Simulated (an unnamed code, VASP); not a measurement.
## NaCl: VASP beside the unnamed code

Contents of INCAR:

```
SYSTEM = NaCl
PREC = Accurate ; ENCUT = 500
EDIFF = 1E-6 ; ISMEAR = 0
SIGMA = 0.02 ; LREAL = .FALSE.
LASPH = .TRUE. ; NELM = 120
ALGO = Normal ; ISIF = 2
LWAVE = .FALSE. ; LCHARG = .FALSE.
GGA = PE ; NBANDS = 22
GGA_COMPAT = .FALSE.
```

The input KPOINTS:

```
regular mesh
0
G
  6 6 4
  0 0 0
```

The input POSCAR:

```
NaCl
1.0
    3.9414114873      0.0000000000      0.0000000000
    0.0000000000      3.9414114873      0.0000000000
    0.0000000000      0.0000000000      5.7556410732
Na Cl
2 2
Direct
    0.0000000000      0.0000000000      0.0000000000
    0.5000000000      0.5000000000      0.5000000000
    0.5000000000      0.5000000000      0.0000000000
    0.0000000000      0.0000000000      0.5000000000
```

Input for the unnamed code:

```yaml
crystal:
  lattice:
    - [3.9414114873, 0.0, 0.0]
    - [0.0, 3.9414114873, 0.0]
    - [0.0, 0.0, 5.7556410732]
  atoms:
    - { symbol: Na, position: [0.0, 0.0, 0.0] }
    - { symbol: Na, position: [0.5, 0.5, 0.5] }
    - { symbol: Cl, position: [0.5, 0.5, 0.0] }
    - { symbol: Cl, position: [0.0, 0.0, 0.5] }
basis:
  ecutwfc: 420
kpoints:
  mp_grid: { grid: [6, 6, 4] }
  band_path:
    path:
      - [[0.0, 0.0, 0.0], [0.5, 0.5, 0.0], [0.5, 0.5, 0.5], [0.5, 0.0, 0.5], [0.0, 0.0, 0.0], [0.0, 0.0, 1.0], [0.26553061, 0.0, 1.0]]
      - [[0.73446939, 0.0, 0.0], [0.0, 0.0, 0.0]]
      - [[0.5, 0.5, 0.0], [0.73446939, 0.26553061, 0.0]]
      - [[0.26553061, 0.26553061, 1.0], [0.0, 0.0, 1.0]]
    npoints: 10
hamiltonian:
  xc: pbe
  pseudopotentials: { kind: paw }
scf:
  occupations: { method: gaussian, width: 0.02 }
  n_extra_bands: 8
output:
  forces: true
  stress: true
  eigenvalues: true
```

Alike in both runs: task single point; functional PBE; k mesh 6 × 6 × 4; occupations gaussian, width 0.02 eV; no spin polarisation.

```csv
,VASP,unnamed code
version,VASP 6.6.1,unnamed code
potentials or method,"VASP PAW PBE potentials, release 64 (Na_pv, Cl)","scalar-relativistic, plane waves, PAW"
plane-wave cutoff (eV),500,420
valence electrons in the cell,28,32
```

```tsv
	VASP	unnamed code	unnamed code less VASP
gap on the k mesh at the Fermi level (eV)	5.11	5.11	0.000
least direct gap on the mesh (eV)	5.11	5.11	0.000
pressure (GPa)	0.9	0.9	+0.05
traceless stress, the component that is largest in VASP (GPa)	-0.87	-0.87	+0.004
```

VASP's potentials hold 28 valence electrons a cell and the unnamed code's 32, so a difference there can come from the potentials and not from the codes.

Time and hardware:

|  | VASP | unnamed code |
| --- | --- | --- |
| wall time | not given | 5.5 s |
| run on | 1 core | 4 threads |
| processor | Intel Xeon 8259CL | Intel Xeon at 2.5 GHz (Skylake/Cascade Lake) |
| launch command | `mpirun -np 1 vasp_std > vasp.out` | `dft run input.yaml --threads 4 --pin off --max-ram 10240MiB --backend cpu --events-out ev --progress --plain --runs-dir out` |

Each time is that of a single run on a shared host, so it is rough. A time includes anything else that the run computed. The unnamed code was a development build. These times show the scale of the cost.
